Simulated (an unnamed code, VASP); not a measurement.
One calculation of MgO, two programs

The input INCAR:

```
PREC = Accurate
ENCUT = 840
EDIFF = 1E-6
ISMEAR = 0
SIGMA = 0.05
LREAL = False
LASPH = True
NELM = 120
ALGO = Normal
ISIF = 2
LWAVE = False
LCHARG = False
GGA = PE
NBANDS = 42
GGA_COMPAT = False
```

File KPOINTS:

```
regular mesh
0
Gamma
  9 9 2
```

POSCAR

```
MgO
1.0
    3.2803754002      0.0000000000      0.0000000000
   -1.6401877001      2.8408884305      0.0000000000
    0.0000000000      0.0000000000     10.5147056238
Mg O
4 4
Direct
    0.3333333333      0.6666666667      0.9694791811
    0.0000000000      0.0000000000      0.2208070585
    0.0000000000      0.0000000000      0.7208070585
    0.6666666667      0.3333333333      0.4694791811
    0.3333333333      0.6666666667      0.7800540723
    0.0000000000      0.0000000000      0.5924271004
    0.0000000000      0.0000000000      0.0296578681
    0.6666666667      0.3333333333      0.2800540723
```

Input for the unnamed code:

```yaml
crystal:
  lattice:
    - [3.2803754002, 0.0, 0.0]
    - [-1.6401877001, 2.8408884305, 0.0]
    - [0.0, 0.0, 10.5147056238]
  atoms:
    - { symbol: Mg, position: [0.3333333333, 0.6666666667, 0.9694791811] }
    - { symbol: Mg, position: [0.0, 0.0, 0.2208070585] }
    - { symbol: Mg, position: [0.0, 0.0, 0.7208070585] }
    - { symbol: Mg, position: [0.6666666667, 0.3333333333, 0.4694791811] }
    - { symbol: O, position: [0.3333333333, 0.6666666667, 0.7800540723] }
    - { symbol: O, position: [0.0, 0.0, 0.5924271004] }
    - { symbol: O, position: [0.0, 0.0, 0.0296578681] }
    - { symbol: O, position: [0.6666666667, 0.3333333333, 0.2800540723] }
basis:
  ecutwfc: 420
kpoints:
  mp_grid: { grid: [9, 9, 2] }
hamiltonian:
  xc: pbe
  pseudopotentials: { kind: paw, paw: { folder: soft_1 } }
scf:
  occupations: { method: gaussian, width: 0.05 }
output:
  forces: true
  stress: true
  eigenvalues: true
```

Alike in both runs: task single point; functional PBE; k mesh 9 × 9 × 2; occupations gaussian, width 0.05 eV; no spin polarisation.

```csv
,VASP,unnamed code
version,VASP 6.6.1,unnamed code
potentials or method,"VASP PAW PBE potentials, release 64 (Mg_sv, O)","scalar-relativistic, plane waves, PAW"
plane-wave cutoff (eV),840,420
valence electrons in the cell,64,64
```

The unnamed code gave:

| Quantity | Value |
| --- | --- |
| gap on the k mesh at the Fermi level (eV) | 0.86 |
| least direct gap on the mesh (eV) | 0.86 |
| pressure (GPa) | 18.8 |
| traceless stress, the component that is largest in VASP (GPa) | 38.17 |
| rms of the force components (eV/Å) | 8.952 |

**Question.** Estimate VASP's values.

**Answer.** gap on the k mesh at the Fermi level (eV): 0.89; least direct gap on the mesh (eV): 0.89; pressure (GPa): 20.5; traceless stress, the component that is largest in VASP (GPa): 41.90; rms of the force components (eV/Å): 9.651.

Atom by atom the forces differ by 0.705 eV/Å (rms over components). With one functional, cell and mesh, what is left measures potentials, basis and numerics.

Cost of the runs:

|  | unnamed code | VASP |
| --- | --- | --- |
| wall time | 8 s | not given |
| run on | 2 threads | 1 core |
| processor | Arm Neoverse N1 | Intel Xeon Platinum 8259CL (Skylake/Cascade Lake) |
| launch command | `dft run input.yaml --threads 2 --pin off --max-ram 4096MiB --backend cpu --events-out ev --progress --plain --runs-dir out` | `mpirun -np 1 vasp_std > vasp.out` |

Each run was timed once on a host shared with other jobs, which can slow it. A time includes anything else that the run computed. The unnamed code was a development build.
